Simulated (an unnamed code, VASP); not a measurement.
One calculation of MgSe, two programs

```xyz
2
Lattice="0.0000 2.7255 2.7255 2.7255 0.0000 2.7255 2.7255 2.7255 0.0000" Properties=species:S:1:pos:R:3 pbc="T T T"
Mg    0.0000    0.0000    0.0000
Se    2.7255    2.7255    2.7255
```

Alike in both runs: task single point; functional PBE; k mesh 12 × 12 × 12; occupations gaussian, width 0.05 eV; no spin polarisation.

|  | VASP | unnamed code |
| --- | --- | --- |
| version | VASP 6.6.1 | unnamed code |
| potentials or method | VASP PAW PBE potentials, release 64 (Mg, Se) | scalar-relativistic, plane waves, PAW |
| plane-wave cutoff (eV) | 600 | 420 |
| valence electrons in the cell | 8 | 26 |

```tsv
	VASP	unnamed code	unnamed code less VASP
pressure (GPa)	1.9	2.0	+0.12
```

VASP's potentials hold 8 valence electrons a cell and the unnamed code's 26, so a difference there can come from the potentials and not from the codes.

Run times:

- unnamed code: 0.72 s of wall time on 4 threads of an Arm Neoverse V1, started by `dft run input.yaml --threads 4 --pin off --max-ram 8192MiB --backend cpu --events-out ev --progress --plain --runs-dir out`.

Each run was timed once on a shared host, so it is rough. A run may also have computed things that aren't shown. The unnamed code was a development build. These times show the scale of the cost.
